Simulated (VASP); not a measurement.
Wanted: the native input for a VASP 6.6.1 run.

```yaml
Task: single point
Functional: PBEsol
Potentials_or_basis: VASP PAW PBE potentials, release 64 (Al, Ru_pv)
Cutoff: 520 eV
k_mesh: 15 × 15 × 15
Occupations: fermi-dirac, width 0.1 eV
Spin: no spin polarisation
Dipole_correction: no
Further_INCAR_settings: ALGO = Normal; EDIFF = 1e-06; NBANDS = 17
```

The structure of Al2Ru lies in POSCAR:

```
Al2Ru
1.0
   -1.5604216200      1.5604216200      4.2218055900
    1.5604216200     -1.5604216200      4.2218055900
    1.5604216200      1.5604216200     -4.2218055900
Al Ru
2 1
Direct
    0.6592021900      0.6592021900      0.0000000000
    0.3407978100      0.3488084655      0.0080106555
    0.0000000000      0.0000000000      0.0000000000
```

One way to write it, as run:

INCAR

```
PREC     = Accurate       # precision mode
ENCUT    = 520            # plane-wave cutoff, eV
EDIFF    = 1E-6           # SCF threshold, eV
ISMEAR   = -1             # smearing method
SIGMA    = 0.1            # smearing width, eV
LREAL    = F              # projectors in reciprocal space
LASPH    = T              # aspherical terms in the spheres
NELM     = 60             # most SCF steps
ALGO     = Normal         # electronic algorithm
ISIF     = 2              # what is computed and relaxed
LWAVE    = F              # write WAVECAR
LCHARG   = F              # write CHGCAR
GGA      = PS             # functional
NBANDS   = 17             # bands
```

KPOINTS

```
Automatic mesh
0
Gamma
  15 15 15
```

Potentials or basis: VASP PAW PBE potentials, release 64 (Al, Ru_pv).

Launch:

```sh
$ cat potpaw_PBE.64/Al/POTCAR potpaw_PBE.64/Ru_pv/POTCAR > POTCAR
$ mpirun -np 1 vasp_std > vasp.out
```

Results of the run:

| Property | Result |
| --- | --- |
| Pressure | -0.3 GPa |
| Largest force | 0.203 eV/Å |
| Band gap on the k mesh | zero (band 10 reaches 10.63 eV, above the bottom of band 11 at 10.54 eV) |

Caveat: the PAW data sets were made with another functional, which shifts forces and pressure a little.

It took 5.7 min on 1 thread of Intel(R) Xeon(R) 6975P-C (Granite Rapids), with other jobs on the host, peak memory 0.68 GiB.
